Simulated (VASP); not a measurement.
Input of a VASP 6.6.1 run:

POSCAR

```
Ti
1.0
    2.6122282847      0.0000000000      0.0000000000
   -1.3061141424      2.5418607360      0.0000000000
    0.0000000000      0.0000000000      4.9631078732
Ti
2
Direct
    0.3333333333      0.6666666667      0.2500000000
    0.6666666667      0.3333333333      0.7500000000
```

File INCAR.step1:

```
PREC = Accurate ; ENCUT = 520
ISMEAR = 1 ; SIGMA = 0.05
LREAL = False ; LASPH = True
NELM = 100 ; NBANDS = 19
GGA = PE ; ALGO = Normal
EDIFF = 1E-4 ; LWAVE = True
LCHARG = False
```

The input INCAR.step2:

```
PREC = Accurate ; ENCUT = 520
EDIFF = 1E-6 ; ISMEAR = 1
SIGMA = 0.05 ; LREAL = False
LASPH = True ; NELM = 100
ALGO = Normal ; ISIF = 2
LWAVE = False ; LCHARG = True
METAGGA = R2SCAN ; LMIXTAU = True
LELF = True ; LVHAR = True
NBANDS = 19 ; ISTART = 1
```

KPOINTS

```
regular mesh
0
Gamma
  18 18 10
```

Potentials or basis: VASP PAW PBE potentials, release 64 (Ti_sv).

Run with:

```console
$ cat potpaw_PBE.64/Ti_sv/POTCAR > POTCAR
$ cp INCAR.step1 INCAR
$ mpirun -np 1 vasp_std > vasp.out
$ cp INCAR.step2 INCAR
$ mpirun -np 1 vasp_std > vasp.out
```

(1) Estimate the largest force.

(2) What does it give for the pressure?

(3) What does it give for the band gap on the k mesh?

Answers

(1) 0.232 eV/Å.

(2) 6.4 GPa.

(3) zero (bands 12 and 13 overlap by 0.72 eV).

Caveat: the cell differs from its parent crystal (normal strain along x -0.1100, normal strain along z +0.0700); the stress differs along the axes, from -3 to 19 GPa; the PAW data sets were made with another functional, which shifts forces and pressure a little.

The r2SCAN single point behind this (2 atoms in its input) took 43 min on one MPI rank of AMD EPYC 7R43 (Zen 3). The host was shared, so the time is rough.
